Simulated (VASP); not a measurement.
A run of VASP 6.6.1:

Contents of INCAR:

```
  PREC = Accurate
  ENCUT = 500
  EDIFF = 1E-6
  ISMEAR = 0
  SIGMA = 0.05
  LREAL = F
  LASPH = T
  NELM = 120
  ALGO = Normal
  ISIF = 2
  LWAVE = F
  LCHARG = F
  GGA = PE
  NBANDS = 14
  GGA_COMPAT = F
```

File KPOINTS:

```
Automatic mesh
0
Gamma
  10 10 10
```

File POSCAR:

```
IrSe
1.0
    0.0000000000      2.8872132262      2.8872132262
    2.8872132262      0.0000000000      2.8872132262
    2.8872132262      2.8872132262      0.0000000000
Ir Se
1 1
Direct
    0.0000000000      0.0000000000      0.0000000000
    0.2500000000      0.2500000000      0.2500000000
```

Potentials or basis: VASP PAW PBE potentials, release 64 (Ir, Se).

The run is started by

```bash
$ cat potpaw_PBE.64/Ir/POTCAR potpaw_PBE.64/Se/POTCAR > POTCAR
$ mpirun -np 1 vasp_std > vasp.out
```

Hardware: 1 thread of Intel(R) Xeon(R) Processor (Emerald Rapids) (shared host).

**Question.** Estimate the wall time of this run.

**Answer.** Run time: 42 s on 1 thread of Intel(R) Xeon(R) Processor (Emerald Rapids) (shared host), peak memory 0.19 GiB. Counts: scf iterations 12, k points 47.
